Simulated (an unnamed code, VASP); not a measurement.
# Two plane-wave programs on SnS

The input INCAR:

```
SYSTEM = SnS
ALGO = Normal ; EDIFF = 1E-6
ENCUT = 500 ; GGA = PE
GGA_COMPAT = .FALSE. ; ISIF = 2
ISMEAR = 0 ; IVDW = 12
LASPH = .TRUE. ; LCHARG = .FALSE.
LREAL = .FALSE. ; LWAVE = .FALSE.
NBANDS = 50 ; NELM = 120
PREC = Accurate ; SIGMA = 0.1
```

File KPOINTS:

```
k-points
0
G
  2 4 4
  0 0 0
```

The input POSCAR:

```
SnS
1.0
   11.0538142900      0.0000000000      0.0000000000
    0.0000000000      4.0556464000      0.0000000000
    0.0000000000      0.0000000000      4.3169887700
Sn S
4 4
Direct
    0.1230000000      0.2500000000      0.0910000000
    0.3770000000      0.7500000000      0.5910000000
    0.6230000000      0.2500000000      0.4090000000
    0.8770000000      0.7500000000      0.9090000000
    0.3570000000      0.2500000000      0.0160000000
    0.1430000000      0.7500000000      0.5160000000
    0.8570000000      0.2500000000      0.4840000000
    0.6430000000      0.7500000000      0.9840000000
```

Input for the unnamed code:

```yaml
crystal:
  lattice:
    - [11.05381429, 0.0, 0.0]
    - [0.0, 4.0556464, 0.0]
    - [0.0, 0.0, 4.31698877]
  atoms:
    - { symbol: Sn, position: [0.123, 0.25, 0.091] }
    - { symbol: Sn, position: [0.377, 0.75, 0.591] }
    - { symbol: Sn, position: [0.623, 0.25, 0.409] }
    - { symbol: Sn, position: [0.877, 0.75, 0.909] }
    - { symbol: S, position: [0.357, 0.25, 0.016] }
    - { symbol: S, position: [0.143, 0.75, 0.516] }
    - { symbol: S, position: [0.857, 0.25, 0.484] }
    - { symbol: S, position: [0.643, 0.75, 0.984] }
basis:
  ecutwfc: 420
kpoints:
  mp_grid: { grid: [2, 4, 4] }
hamiltonian:
  xc: pbe
  dispersion: d3bj
scf:
  occupations: { method: gaussian, width: 0.1 }
output:
  forces: true
  stress: true
  eigenvalues: true
```

Alike in both runs: task single point; functional PBE; dispersion D3(BJ); k mesh 2 × 4 × 4; occupations gaussian, width 0.1 eV; no spin polarisation.

|  | VASP | unnamed code |
| --- | --- | --- |
| version | VASP 6.6.1 | unnamed code |
| potentials or method | VASP PAW PBE potentials, release 64 (Sn_d, S) | scalar-relativistic, plane waves, PAW |
| plane-wave cutoff (eV) | 500 | 420 |
| valence electrons in the cell | 80 | 80 |

```tsv
	VASP	unnamed code	unnamed code less VASP
gap on the k mesh at the Fermi level (eV)	1.16	1.16	+0.003
least direct gap on the mesh (eV)	1.30	1.30	+0.003
pressure (GPa)	-1.2	-1.1	+0.06
traceless stress, the component that is largest in VASP (GPa)	1.91	1.93	+0.020
rms of the force components (eV/Å)	0.088	0.091	+0.0030
```

Atom by atom the forces differ by 0.003 eV/Å (rms over components).

Cost of the runs:

|  | unnamed code | VASP |
| --- | --- | --- |
| wall time | 5.1 s | not given |
| run on | 4 threads | 1 core |
| processor | Intel Xeon at 2.5 GHz (Skylake/Cascade Lake) | Intel Xeon 8259CL |
| launch command | `dft run input.yaml --threads 4 --pin off --max-ram 10240MiB --backend cpu --events-out ev --progress --plain --runs-dir out` | `mpirun -np 1 vasp_std > vasp.out` |

Each run was timed once on a host shared with other jobs, which can slow it. A run may also have computed things that aren't shown. The unnamed code was a development build.
